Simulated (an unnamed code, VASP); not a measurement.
## One calculation of TaBe3Se5, two programs

```
CELL_PARAMETERS angstrom
5.25497 0.00000 0.00000
-2.62748 4.55094 0.00000
0.00000 0.00000 8.29966
ATOMIC_POSITIONS crystal
Ta 0.00000 0.00000 0.50000
Be 0.50000 0.00000 0.00000
Be 0.00000 0.50000 0.00000
Be 0.50000 0.50000 0.00000
Se 0.00000 0.00000 0.81613
Se 0.00000 0.00000 0.18387
Se 0.50000 0.00000 0.50000
Se 0.00000 0.50000 0.50000
Se 0.50000 0.50000 0.50000
```

Alike in both runs: functional PBE; k mesh 6 × 6 × 2; occupations gaussian, width 0.1 eV; no spin polarisation.

The unnamed code relaxed the structure, and its values are those at the end. VASP's run is a single point on that final structure, the one shown.

|  | VASP | unnamed code |
| --- | --- | --- |
| version | VASP 6.6.1 | unnamed code |
| potentials or method | VASP PAW PBE potentials, release 64 (Ta_pv, Be, Se) | scalar-relativistic, plane waves, PAW |
| plane-wave cutoff (eV) | 600 | 420 |
| valence electrons in the cell | 47 | 99 |

```tsv
	VASP	unnamed code	unnamed code less VASP
gap on the k mesh at the Fermi level (eV)	none	none	-
pressure (GPa)	-0.1	-0.2	-0.11
```

A gap of «none» marks a metal or a gap that the smearing closes. VASP's potentials hold 47 valence electrons a cell and the unnamed code's 99, so a difference there can come from the potentials and not from the codes.

The k mesh is coarse, so the values compare programs but aren't converged. Spin-orbit coupling is off throughout.

Run times:

- unnamed code: 48 s of wall time on 1 thread of an Intel Xeon Platinum 8581C (Emerald Rapids), started by `dft run input.yaml --threads 1 --pin off --max-ram 2560MiB --backend cpu --events-out ev --progress --plain --runs-dir out`.

Each time is that of a single run on a host shared with other jobs, which can slow it. The unnamed code's time covers its whole relaxation, of 8 steps. The unnamed code was a development build.
